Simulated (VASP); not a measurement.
V, 1 atom in the cell. It takes space group Fm-3m (No. 225, cubic). The conventional cell has a = 3.852 Å, b = 3.852 Å, c = 3.852 Å, α = 90.00°, β = 90.00°, γ = 90.00°. Within 3.6 Å of V (site symmetry m-3m) lie 12 V at 2.72 Å. This isn't the form of V at room conditions, which is bcc.

```yaml
Program: VASP 6.6.1
Task: single point
Functional: PBE
Potentials_or_basis: VASP PAW PBE potentials, release 64 (V_sv)
Cutoff: 520 eV
k_mesh: 16 × 16 × 16
Occupations: fermi-dirac, width 0.05 eV
Spin: collinear spin, ferromagnetic start
Starting_moments: "[1.5] μB"
Dipole_correction: no
Further_INCAR_settings: ALGO = Normal; EDIFF = 1e-06; NBANDS = 16
```

Potentials or basis: VASP PAW PBE potentials, release 64 (V_sv).

Command:

```bash
$ cat potpaw_PBE.64/V_sv/POTCAR > POTCAR
$ mpirun -np 1 vasp_std > vasp.out
```

Hardware: 1 thread of Intel(R) Xeon(R) 6975P-C (Granite Rapids), on a shared host.

**Question.** Estimate the wall time of this run.

**Answer.** It took 22 s on 1 thread of Intel(R) Xeon(R) 6975P-C (Granite Rapids) (shared host), peak memory 0.16 GiB. Counts: scf iterations 13, k points 145.
